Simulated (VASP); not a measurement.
Write the native input for VASP 6.6.1 that does the following.

- Task: single point
- Functional: PBE
- Potentials or basis: VASP PAW PBE potentials, release 64 (Hf_pv, O, H)
- Cutoff: 520 eV
- k mesh: 1 × 1 × 1, shifted
- Occupations: gaussian, width 0.01 eV
- Spin: collinear spin
- Starting moments: [0.03, 0.0, 0.02, 0.02, 0.01, 0.09, 0.13, 0.01, 0.0, 0.01, 0.01, 0.01, 0.03, 0.0, 0.0, 0.01, 0.0, 0.01, 0.0, 0.0, 0.0, 0.0, 0.0, 0.0, 0.0] μB
- Fixed moment: 1 μB
- Dipole correction: no
- Further INCAR settings: ALGO = Normal; EDIFF = 1e-06; NBANDS = 110

The structure of Hf8HO16 (a cell with a defect) lies in POSCAR:

```
Hf8HO16
1.0
   -0.8929106200      5.2124939800      5.2775973300
    4.2687115500      0.0000000000      5.2725637200
    5.1616221700      5.2124939800     -0.0050336100
Hf O H
8 16 1
Direct
    0.4391367760      0.2655872597      0.0077931136
    0.9434346532      0.7634603724      0.5012232438
    0.0007961116      0.7795140703      0.9381979434
    0.5074427093      0.2711417500      0.4429605081
    0.0532095164      0.2347844668      0.4801025701
    0.5522354179      0.7366518643      0.9644959574
    0.4758320506      0.7180303402      0.5792584182
    0.9867557038      0.2168655535      0.0473703668
    0.1280729377      0.8440318388      0.6005188262
    0.6172353690      0.3527571695      0.1102775813
    0.0978680280      0.4143666360      0.1296943694
    0.5974230986      0.9208827561      0.6352874586
    0.3288822911      0.6761826968      0.9049523052
    0.8554734289      0.1596564498      0.3906882115
    0.3870376542      0.0835789287      0.3671331165
    0.8895478648      0.5826575200      0.8537653243
    0.2971406433      0.0281698229      0.0411052149
    0.8045290973      0.5403018811      0.5125508633
    0.0367906079      0.1300993566      0.7927121156
    0.5675875922      0.6209210587      0.2944474521
    0.1996630444      0.4791297098      0.4422375332
    0.6902342261      0.9753428565      0.9465248356
    0.4466526822      0.3852647503      0.6921852308
    0.9383807888      0.8902310946      0.1902245007
    0.7163683509      0.5597022762      0.2972745825
```

The input as run:

INCAR

```
PREC = Accurate
ENCUT = 520
EDIFF = 1E-6
ISMEAR = 0
SIGMA = 0.01
LREAL = F
LASPH = T
NELM = 200
ALGO = Normal
ISIF = 2
LWAVE = F
LCHARG = F
ISPIN = 2
MAGMOM = 0.03 0 0.02 0.02 0.01 0.09 0.13 0.01 0 0.01 0.01 0.01 0.03 0 0 0.01 0 0.01 0 0 0 0 0 0 0
LORBIT = 11
NUPDOWN = 1.0
LMAXMIX = 4
GGA = PE
NBANDS = 110
GGA_COMPAT = F
```

KPOINTS

```
Automatic mesh
0
Gamma
  1 1 1
  0.25 0.25 0.25
```

Potentials or basis: VASP PAW PBE potentials, release 64 (Hf_pv, O, H).

The run is started by

```sh
$ cat potpaw_PBE.64/Hf_pv/POTCAR potpaw_PBE.64/O/POTCAR potpaw_PBE.64/H/POTCAR > POTCAR
$ mpirun -np 1 vasp_std > vasp.out
```

It gave:

```yaml
Pressure: -1.9 GPa
Largest_force: 0.307 eV/Å
Net_moment: 1.00 μB per cell
Site_moments: Hf +0.08, +0.01, +0.04, +0.05, +0.03, +0.18, +0.26 (each value once); O -0.00, +0.01, +0.00, +0.02 (each value once); H +0.00 μB
Valence_electrons_inside_the_program's_atomic_spheres: Hf 8.30, 8.34, 8.37, 8.36, 8.35 (each value once); O 5.08, 5.09, 5.11, 5.10, 5.17 (each value once); H 0.72
```

Caveat: the k points lie up to 0.55 Å⁻¹ apart; the total moment is fixed, so each spin has its own Fermi level and the state may be an excited one.

Wall time 6.8 min on 1 thread of Intel(R) Xeon(R) Processor (Emerald Rapids) (shared host), peak memory 0.55 GiB.
